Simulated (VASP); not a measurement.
# Ta (Fm-3m) in VASP: further runs, part 2 of 2

VASP 6.6.1. Earlier steps stand in the parts before.

## (4) Single point, PBE (volume scaled by 0.9405)

The input, INCAR:

```
SYSTEM = Ta
PREC = Accurate
ENCUT = 500
EDIFF = 1E-6
ISMEAR = -1
SIGMA = 0.05
LREAL = .FALSE.
LASPH = .TRUE.
NELM = 120
ALGO = Normal
ISIF = 2
LWAVE = .FALSE.
LCHARG = .TRUE.
GGA = PE
LELF = .TRUE.
LVHAR = .TRUE.
NBANDS = 12
GGA_COMPAT = .FALSE.
```

The input, KPOINTS:

```
Automatic mesh
0
G
  14 14 14
  0 0 0
```

The input, POSCAR:

```
Ta
1.0
    0.0000000000      2.0685896787      2.0685896787
    2.0685896787      0.0000000000      2.0685896787
    2.0685896787      2.0685896787      0.0000000000
Ta
1
Direct
    0.0000000000      0.0000000000      0.0000000000
```

Potentials or basis: VASP PAW PBE potentials, release 64 (Ta_pv).

Run with:

```sh
cat potpaw_PBE.64/Ta_pv/POTCAR > POTCAR
mpirun -np 1 vasp_std > vasp.out
```

OUTCAR:

```text
SYSTEM = Ta
   PREC = Accurate
   ENCUT = 500
   EDIFF = 1E-6
   ISMEAR = -1
   LREAL = .FALSE.
   LASPH = .TRUE.
   NELM = 120
   ISIF = 2
   GGA = PE

 ion  position               nearest neighbor table
   1  0.000  0.000  0.000-

  LATTYP: Found a face centered cubic cell.
 ALAT       =     4.1371793574

  Lattice vectors:

 A1 = (   0.0000000000,   2.0685896787,   2.0685896787)
 A2 = (   2.0685896787,   0.0000000000,   2.0685896787)
 A3 = (   2.0685896787,   2.0685896787,   0.0000000000)

Analysis of symmetry for initial positions (statically):
=====================================================================
 Subroutine PRICEL returns:
 Original cell was already a primitive cell.

 Routine SETGRP: Setting up the symmetry group for a
 face centered cubic supercell.

 Subroutine GETGRP returns: Found 48 space group operations
 (whereof 48 operations were pure point group operations)
 out of a pool of 48 trial point group operations.

The static configuration has the point symmetry O_h .

Analysis of symmetry for dynamics (positions and initial velocities):
=====================================================================
 Subroutine PRICEL returns:
 Original cell was already a primitive cell.

 Routine SETGRP: Setting up the symmetry group for a
 face centered cubic supercell.

 Subroutine GETGRP returns: Found 48 space group operations
 (whereof 48 operations were pure point group operations)
 out of a pool of 48 trial point group operations.

The dynamic configuration has the point symmetry O_h .

 Subroutine INISYM returns: Found 48 space group operations
 (whereof 48 operations are pure point group operations),
 and found     1 'primitive' translations

----------------------------------------------------------------------------------------

                                     Primitive cell

  volume of cell :      17.7033

  direct lattice vectors                    reciprocal lattice vectors
     0.000000000  2.068589679  2.068589679    -0.241710575  0.241710575  0.241710575
     2.068589679  0.000000000  2.068589679     0.241710575 -0.241710575  0.241710575
     2.068589679  2.068589679  0.000000000     0.241710575  0.241710575 -0.241710575

  length of vectors
     2.925427579  2.925427579  2.925427579     0.418654996  0.418654996  0.418654996

  position of ions in fractional coordinates (direct lattice)
     0.000000000  0.000000000  0.000000000

  ion indices of the primitive-cell ions
   primitive index   ion index
                 1           1

----------------------------------------------------------------------------------------

 KPOINTS: Automatic mesh

Automatic generation of k-mesh.
 Grid dimensions read from file:
 generate k-points for:   14   14   14

 Generating k-lattice:

  Cartesian coordinates                     Fractional coordinates (reciprocal lattice)
    -0.017265041  0.017265041  0.017265041     0.071428571  0.000000000  0.000000000
     0.017265041 -0.017265041  0.017265041     0.000000000  0.071428571  0.000000000
     0.017265041  0.017265041 -0.017265041     0.000000000  0.000000000  0.071428571

  Length of vectors
     0.029903928  0.029903928  0.029903928

  Shift w.r.t. Gamma in fractional coordinates (k-lattice)
     0.000000000  0.000000000  0.000000000

 Subroutine IBZKPT returns following result:
 ===========================================

 Found    104 irreducible k-points:

 Following reciprocal coordinates:
            Coordinates               Weight
  0.000000  0.000000  0.000000      1.000000
  0.071429  0.000000  0.000000      8.000000
  0.142857  0.000000  0.000000      8.000000
  0.214286  0.000000  0.000000      8.000000
  0.285714  0.000000  0.000000      8.000000
  0.357143  0.000000  0.000000      8.000000
[... 16 lines left out ...]
  0.214286  0.142857  0.000000     24.000000
  0.285714  0.142857  0.000000     24.000000
 [... further k-points ...]
   k-points           NKPTS =    104   k-points in BZ     NKDIM =    104   number of bands    NBANDS=     12
   number of dos      NEDOS =    301   number of ions     NIONS =      1
   total plane-waves  NPLWV =  13824
   dimension x,y,z NGX =    24 NGY =   24 NGZ =   24
   dimension x,y,z NGXF=    48 NGYF=   48 NGZF=   48
   ions per type =               1
   NGX,Y,Z   is equivalent  to a cutoff of  13.64, 13.64, 13.64 a.u.
   NGXF,Y,Z  is equivalent  to a cutoff of  27.28, 27.28, 27.28 a.u.
 SYSTEM =  Ta
   PREC   = accura    normal or accurate (medium, high low for compatibility)
   ISTART =      0    job   : 0-new  1-cont  2-samecut
   ICHARG =      2    charge: 1-file 2-atom 10-const
   ISPIN  =      1    spin polarized calculation?
   LNONCOLLINEAR =      F non collinear calculations
   LSORBIT =      F    spin-orbit coupling
   LASPH  =      T    aspherical Exc in radial PAW
   ENCUT  =  500.0 eV  36.75 Ry    6.06 a.u.   5.33  5.33  5.33*2*pi/ulx,y,z
   NELM   =    120;   NELMIN=  2; NELMDL= -5     # of ELM steps
   EDIFF  = 0.1E-05   stopping-criterion for ELM
   LREAL  =      F    real-space projection
   EDIFFG = 0.1E-04   stopping-criterion for IOM
   NSW    =      0    number of steps for IOM
   IBRION =     -1    ionic relax: 0-MD 1-quasi-New 2-CG
   NFREE  =      0    steps in history (QN), initial steepest desc. (CG)
   ISIF   =      2    stress and relaxation
   ISYM   =      2    0-nonsym 1-usesym 2-fastsym
   POTIM  = 0.5000    time-step for ionic-motion
   TEBEG  =    0.0;   TEEND  =   0.0 temperature during run
   PSTRESS=    0.0 pullay stress
   NELECT =      11.0000    total number of electrons
   NUPDOWN=      -1.0000    fix difference up-down
   EMIN   =  10.00;   EMAX   =-10.00  energy-range for DOS
   EFERMI =   0.00;   METHOD = LEGACY
   ISMEAR =    -1;   SIGMA  =   0.05  broadening in eV -4-tet -1-fermi 0-gaus
   EFERMI_NEDOS =   21; number of points for ismear=-14 and -15
   IALGO  =     38    algorithm
   IMIX   =      4    mixing-type and parameters
     AMIX     =   0.40;   BMIX     =  1.00
     AMIX_MAG =   1.60;   BMIX_MAG =  1.00
  volume/ion in A,a.u.               =      17.70       119.47
  Fermi-wavevector in a.u.,A,eV,Ry     =   1.396973  2.639896 26.552230  1.951534
  Thomas-Fermi vector in A             =   2.520275
   LORBIT       =      0    0 simple, 1 ext, 2 COOP (PROOUT), +10 PAW based schemes
   GGA     = PE    functional components
   LHFCALC =     F    Hartree Fock is set to
   AEXX    =    0.0000 exact exchange contribution
   IVDW    =     0    specifies the selected vdW correction
   LEPSILON=     F    determine dielectric tensor
   LRPA    =     F    only Hartree local field effects (RPA)
 non-spin polarized calculation
  energy-cutoff  :      500.00
  volume of cell :       17.70
 maximum number of plane-waves:       464
 NGX is ok and might be reduce to    24
   NGX = 11   NGY = 11   NGZ = 11

 number of electron      11.0000000 magnetization

 Free energy of the ion-electron system (eV)
  ---------------------------------------------------
  ext. energy  EPLUGINS =         0.00000000
  ---------------------------------------------------
  free energy    TOTEN  =       -11.53327553 eV

  energy without entropy =      -11.52388003  energy(sigma->0) =      -11.52857778

 E-fermi :   6.0376     XC(G=0): -12.7092

 val. band max:        6.0269417291   @ k =  -0.4286   0.2143   0.0714
 cond. band min:       6.0705596078   @ k =   0.3571   0.2143   0.0714
 fundamental gap:      0.0436178787
 Fermi energy:         6.0375788632

 k-point     1 :       0.0000    0.0000    0.0000
  band No.  band energies     occupation
      1     -27.3871      2.00000
      2     -27.3871      2.00000
      3     -27.3871      2.00000
      4      -2.3575      2.00000
      5       6.4437      0.00059
      6       6.4437      0.00059
      7       6.4437      0.00059
      8       9.6924      0.00000
      9       9.6924      0.00000
     10      18.6510      0.00000
     11      20.3477      0.00000
     12      23.7985      0.00000

 k-point     2 :       0.0714    0.0000    0.0000
  band No.  band energies     occupation
      1     -27.4535      2.00000
      2     -27.3953      2.00000
      3     -27.3953      2.00000
      4      -2.1376      2.00000
      5       6.2529      0.02661
      6       6.5477      0.00007
      7       6.5477      0.00007
      8       9.5867      0.00000
      9       9.5867      0.00000
     10      19.1117      0.00000
     11      20.3474      0.00000
     12      22.7701      0.00000
[... 316 lines left out ...]
 k-point    24 :       0.2857    0.1429    0.0000
  band No.  band energies     occupation
      1     -28.0213      2.00000
      2     -27.5559      2.00000
      3     -27.5437      2.00000
      4       0.3307      2.00000
      5       4.5915      2.00000
      6       6.5719      0.00005
      7       7.5948      0.00000
      8       8.9557      0.00000
      9      10.7554      0.00000
     10      20.3135      0.00000
     11      20.4691      0.00000
     12      23.6248      0.00000

 [... further k-points ...]
[... 5 lines left out ...]
  --------------------------------------------------------------------------------------
  -------------------------------------------------------------------------------------
  Total        1.4564576      1.4564576      1.4564576     -0.0000000      0.0000000      0.0000000
  in kB      131.8121286    131.8121286    131.8121286     -0.0000000      0.0000000      0.0000000
  external PRESSURE =     131.8121286 kB  Pullay stress =       0.0000000 kB

 VOLUME and BASIS-vectors are now :
 -----------------------------------------------------------------------------
  energy-cutoff  :      500.00
  volume of cell :       17.70
      direct lattice vectors                 reciprocal lattice vectors
     0.000000000  2.068589679  2.068589679    -0.241710575  0.241710575  0.241710575
     2.068589679  0.000000000  2.068589679     0.241710575 -0.241710575  0.241710575
     2.068589679  2.068589679  0.000000000     0.241710575  0.241710575 -0.241710575

 POSITION                                       TOTAL-FORCE (eV/Angst)
 -----------------------------------------------------------------------------------
      0.00000      0.00000      0.00000         0.000000      0.000000      0.000000
 -----------------------------------------------------------------------------------
    total drift:                               -0.000000      0.000000      0.000000

  FREE ENERGIE OF THE ION-ELECTRON SYSTEM (eV)
  ---------------------------------------------------
  free  energy   TOTEN  =       -11.5332755334 eV

  energy  without entropy=      -11.5238800286  energy(sigma->0) =      -11.52857778
```

OSZICAR:

```text
N       E                     dE             d eps       ncg     rms          rms(c)
DAV:   1     0.608124718756E+02    0.60812E+02   -0.58736E+03  2496   0.850E+02
DAV:   2    -0.109807645180E+02   -0.71793E+02   -0.69907E+02  2808   0.243E+02
DAV:   3    -0.119880353830E+02   -0.10073E+01   -0.99566E+00  3000   0.276E+01
DAV:   4    -0.119907371075E+02   -0.27017E-02   -0.27012E-02  2748   0.157E+00
DAV:   5    -0.119907456057E+02   -0.84982E-05   -0.84984E-05  2992   0.840E-02    0.136E+01
DAV:   6    -0.116466166750E+02    0.34413E+00   -0.27466E-01  2924   0.567E+00    0.677E+00
DAV:   7    -0.115348777983E+02    0.11174E+00   -0.30410E-01  2868   0.531E+00    0.342E-01
DAV:   8    -0.115334237527E+02    0.14540E-02   -0.67493E-03  2728   0.818E-01    0.251E-01
DAV:   9    -0.115332814812E+02    0.14227E-03   -0.34243E-04  2876   0.195E-01    0.273E-02
DAV:  10    -0.115332753809E+02    0.61004E-05   -0.77985E-06  2808   0.293E-02    0.197E-03
DAV:  11    -0.115332755334E+02   -0.15250E-06   -0.13005E-07  1512   0.411E-03
   1 F= -.11533276E+02 E0= -.11528578E+02  d E =-.939550E-02
```

Wall time 25 s (1 thread of Intel Xeon 8259CL, shared host); peak memory 0.15 GiB.

Results:

| Property | Result |
| --- | --- |
| Free energy | -11.5333 eV |
| Pressure | 13.2 GPa |

Caveat: spin-orbit coupling is left out, which moves the levels of the heavy elements.

## (5) Summary

```csv
cell,cutoff (eV),gap on the mesh (eV),pressure (GPa)
"a = 3.006 Å, angles 60.0°, 1 atom",520,none,-3.6
"a = 3.044 Å, angles 60.0°, 1 atom",520,none,-10.0
"a = 2.925 Å, angles 60.0°, 1 atom",500,none,13.2
```

Alike in all rows: task single point; level PBE; potentials or basis VASP PAW PBE potentials, release 64 (Ta_pv); no spin polarisation; k mesh 14 × 14 × 14; smearing fermi-dirac 0.05 eV.

Caveats: spin-orbit coupling is left out, which moves the levels of the heavy elements.

Absolute energies hang on the potentials; compare differences alone.
